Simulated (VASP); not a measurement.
Wanted: the native input for a VASP 6.6.1 run.

```yaml
Task: relaxation of cell and atoms
Functional: LDA
Potentials_or_basis: VASP PAW LDA potentials, release 64 (Si, O)
Cutoff: 600 eV
k_mesh: 6 × 6 × 4
Occupations: gaussian, width 0.02 eV
Spin: no spin polarisation
Target_pressure: 15 GPa
Dipole_correction: no
Further_INCAR_settings: ALGO = Normal; EDIFF = 1e-07; IBRION = 2; EDIFFG = -0.008; NSW = 70; ISIF = 3
```

The structure of SiO2 lies in POSCAR:

```
SiO2
1.0
    4.5113724343      0.0000000000      0.0000000000
   -2.2556862171      3.9069631340      0.0000000000
    0.0000000000      0.0000000000      8.2510927852
Si O
4 8
Direct
    0.6666666667      0.3333333333      0.9360848936
    0.6666666667      0.3333333333      0.5639151064
    0.3333333333      0.6666666667      0.0639151064
    0.3333333333      0.6666666667      0.4360848936
    0.0000000000      0.3512223748      0.0000000000
    0.3512223748      0.3512223748      0.5000000000
    0.6487776252      0.0000000000      0.5000000000
    0.6487776252      0.6487776252      0.0000000000
    0.0000000000      0.6487776252      0.5000000000
    0.6666666667      0.3333333333      0.7500000000
    0.3333333333      0.6666666667      0.2500000000
    0.3512223748      0.0000000000      0.0000000000
```

These files were run (other wordings do the same):

INCAR

```
  ALGO = Normal
  EDIFF = 1E-7
  EDIFFG = -0.008
  ENCUT = 600
  GGA = CA
  IBRION = 2
  ISIF = 3
  ISMEAR = 0
  LASPH = True
  LCHARG = False
  LREAL = False
  LWAVE = False
  NELM = 100
  NSW = 70
  PREC = Accurate
  PSTRESS = 150.0
  SIGMA = 0.02
```

KPOINTS

```
k-points
0
Gamma
  6 6 4
```

Potentials or basis: VASP PAW LDA potentials, release 64 (Si, O).

Launch:

```console
$ cat potpaw_LDA.64/Si/POTCAR potpaw_LDA.64/O/POTCAR > POTCAR
$ mpirun -np 1 vasp_std > vasp.out
```

It gave:

The relaxed volume is 12.33 Å³/atom, the relaxed cell is a = 4.508 Å, b = 4.508 Å, c = 8.405 Å, α = 90.00°, β = 90.00°, γ = 120.00° and the space group after relaxing (to 0.1 Å) is P6_322 (No. 182). The energy change on relaxing (the run minimises the enthalpy) is -55.4 meV/atom. The ionic steps are 20. The pressure after relaxing is 15.0 GPa, the largest force after relaxing is 0.008 eV/Å and the band gap on the k mesh is 5.58 eV (least direct gap 5.74 eV).

Caveat: the cell is relaxed towards a set pressure, so the run minimises the enthalpy, not the energy.

Wall time 30 min on 1 thread of Oxide Virtual Turin-like Processor, with other jobs on the host, peak memory 0.25 GiB.
